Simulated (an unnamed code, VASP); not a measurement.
## One calculation of ZrB2, two programs

INCAR

```
PREC     = Accurate       # precision mode
ENCUT    = 600            # plane-wave cutoff, eV
EDIFF    = 1E-6           # SCF threshold, eV
ISMEAR   = -1             # smearing method
SIGMA    = 0.15           # smearing width, eV
LREAL    = False          # projectors in reciprocal space
LASPH    = True           # aspherical terms in the spheres
NELM     = 60             # most SCF steps
ALGO     = Normal         # electronic algorithm
ISIF     = 3              # what is computed and relaxed
LWAVE    = False          # write WAVECAR
LCHARG   = False          # write CHGCAR
GGA      = CA             # functional
IBRION   = 2              # ionic algorithm
NSW      = 80             # ionic steps
EDIFFG   = -0.001         # ionic threshold
```

Contents of KPOINTS:

```
regular mesh
0
Gamma
  18 18 12
```

POSCAR

```
ZrB2
1.0
    3.1336193786      0.0000000000      0.0000000000
   -1.5668096893      2.7137939877      0.0000000000
    0.0000000000      0.0000000000      3.4870610255
Zr B
1 2
Direct
    0.0000000000      0.0000000000      0.0000000000
    0.3333333333      0.6666666667      0.5000000000
    0.6666666667      0.3333333333      0.5000000000
```

Input for the unnamed code:

```yaml
crystal:
  lattice:
    - [3.1336193786, 0.0, 0.0]
    - [-1.5668096893, 2.7137939877, 0.0]
    - [0.0, 0.0, 3.4870610255]
  atoms:
    - { symbol: Zr, position: [0.0, 0.0, 0.0] }
    - { symbol: B, position: [0.3333333333, 0.6666666667, 0.5] }
    - { symbol: B, position: [0.6666666667, 0.3333333333, 0.5] }
basis:
  ecutwfc: 420
kpoints:
  mp_grid: { grid: [18, 18, 12] }
hamiltonian:
  xc: lda
  pseudopotentials: { kind: paw, paw: { folder: soft_1 } }
scf:
  occupations: { method: fermi_dirac, width: 0.15 }
output:
  forces: true
  stress: true
  eigenvalues: true
relax:
  adjacent_minimum: "off"
  f_tol: 0.001
  max_steps: 60
  cell: { stress_tol: 0.01 }
```

Alike in both runs: task relaxation of cell and atoms; functional LDA; k mesh 18 × 18 × 12; occupations fermi-dirac, width 0.15 eV; no spin polarisation.

|  | VASP | unnamed code |
| --- | --- | --- |
| version | VASP 6.6.1 | unnamed code |
| potentials or method | VASP PAW LDA potentials, release 64 (Zr_sv, B), cutoff 600 eV | scalar-relativistic, plane waves, PAW |
| valence electrons in the cell | 18 | 18 |

The unnamed code gave:

| Property | Result |
| --- | --- |
| gap on the k mesh at the Fermi level, each at its own relaxed structure (eV) | none |
| relaxed volume (Å³/atom) | 9.89 |
| relaxed cell length with the largest relative difference (Å) | 3.489 |

Q: Which values does VASP return?

A: gap on the k mesh at the Fermi level, each at its own relaxed structure (eV): none; relaxed volume (Å³/atom): 9.91; relaxed cell length with the largest relative difference (Å): 3.492.

LDA's correlation is that of Perdew and Zunger in VASP and of Perdew and Wang (1992) in the unnamed code. A gap of «none» marks a metal or a gap that the smearing closes.

Run times:

- unnamed code: 7.2 s of wall time on 4 threads of an Arm Neoverse V1, started by `dft run input.yaml --threads 4 --pin off --max-ram 10240MiB --backend cpu --events-out ev --progress --plain --runs-dir out`.

Each run was timed once on a host shared with other jobs, which can slow it. The unnamed code's time covers its whole relaxation, of 4 steps. The unnamed code was a development build.
